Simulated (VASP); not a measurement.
A run of VASP 6.6.1:

File POSCAR:

```
TiO2
1.0
    4.5585493862      0.0000000000      0.0000000000
    0.0000000000      4.5585493862      0.0000000000
    0.0000000000      0.0000000000      2.9421024609
Ti O
2 4
Direct
    0.5000000000      0.5000000000      0.0000000000
    0.0000000000      0.0000000000      0.5000000000
    0.6960592986      0.6960592986      0.5000000000
    0.8039407014      0.1960592986      0.0000000000
    0.1960592986      0.8039407014      0.0000000000
    0.3039407014      0.3039407014      0.5000000000
```

File INCAR.step1:

```
ALGO     = Normal         # electronic algorithm
EDIFF    = 1E-4           # SCF threshold, eV
ENCUT    = 520            # plane-wave cutoff, eV
GGA      = PE             # functional
ISMEAR   = 0              # smearing method
LASPH    = T              # aspherical terms in the spheres
LCHARG   = F              # write CHGCAR
LREAL    = F              # projectors in reciprocal space
LWAVE    = T              # write WAVECAR
NBANDS   = 33             # bands
NELM     = 80             # most SCF steps
PREC     = Accurate       # precision mode
SIGMA    = 0.02           # smearing width, eV
```

The input INCAR.step2:

```
ALGO     = Normal         # electronic algorithm
EDIFF    = 1E-6           # SCF threshold, eV
ENCUT    = 520            # plane-wave cutoff, eV
ISIF     = 2              # what is computed and relaxed
ISMEAR   = 0              # smearing method
ISTART   = 1            
LASPH    = T              # aspherical terms in the spheres
LCHARG   = F              # write CHGCAR
LMIXTAU  = T            
LREAL    = F              # projectors in reciprocal space
LWAVE    = F              # write WAVECAR
METAGGA  = R2SCAN         # meta-GGA
NBANDS   = 33             # bands
NELM     = 80             # most SCF steps
PREC     = Accurate       # precision mode
SIGMA    = 0.02           # smearing width, eV
```

The input KPOINTS:

```
k-points
0
Gamma
  6 6 10
```

Potentials or basis: VASP PAW PBE potentials, release 64 (Ti_sv, O).

Command:

```bash
$ cat potpaw_PBE.64/Ti_sv/POTCAR potpaw_PBE.64/O/POTCAR > POTCAR
$ cp INCAR.step1 INCAR
$ mpirun -np 1 vasp_std > vasp.out
$ cp INCAR.step2 INCAR
$ mpirun -np 1 vasp_std > vasp.out
```

Hardware: 1 thread of AMD EPYC 7571, on a shared host.

Problem. How long does it take, and how much memory?

Solution. Run time: 19 min on 1 thread of AMD EPYC 7571, on a shared host, peak memory 0.21 GiB. Counts: k points 60.
